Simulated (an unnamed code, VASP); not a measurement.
# One calculation of AlN, two programs

```
CELL_PARAMETERS angstrom
3.22115 0.00000 0.00000
-1.61058 2.78960 0.00000
0.00000 0.00000 4.03221
ATOMIC_POSITIONS crystal
Al 0.33333 0.66667 0.75000
Al 0.66667 0.33333 0.25000
N 0.33333 0.66667 0.25000
N 0.66667 0.33333 0.75000
```

Change from the starting cell: mode 4 frozen in at +0.000 Å, equal normal strain along x, y and z -0.0167.

Alike in both runs: task single point; functional LDA; k mesh 9 × 9 × 6; occupations gaussian, width 0.05 eV; no spin polarisation.

|  | VASP | unnamed code |
| --- | --- | --- |
| version | VASP 6.6.1 | unnamed code |
| potentials or method | VASP PAW LDA potentials, release 64 (Al, N), cutoff 520 eV | scalar-relativistic, plane waves, PAW |
| valence electrons in the cell | 16 | 16 |

The unnamed code gave:

```
gap on the k mesh at the Fermi level (eV)                     : 3.99
least direct gap on the mesh (eV)                             : 3.99
pressure (GPa)                                                : 12.6
traceless stress, the component that is largest in VASP (GPa) : -1.30
```

Q: Which values does VASP return?

A: gap on the k mesh at the Fermi level (eV): 4.00; least direct gap on the mesh (eV): 4.00; pressure (GPa): 13.4; traceless stress, the component that is largest in VASP (GPa): -1.47.

LDA's correlation is that of Perdew and Zunger in VASP and of Perdew and Wang (1992) in the unnamed code.

Cost of the runs:

- unnamed code: 0.62 s of wall time on 1 thread of an AMD EPYC 9R45 (Zen 5), started by `dft run input.yaml --threads 1 --pin off --max-ram 2048MiB --backend cpu --events-out ev --progress --plain --runs-dir out`.

Each time is that of a single run on a shared host, so it is rough. A run may also have computed things that aren't shown. The unnamed code was a development build.
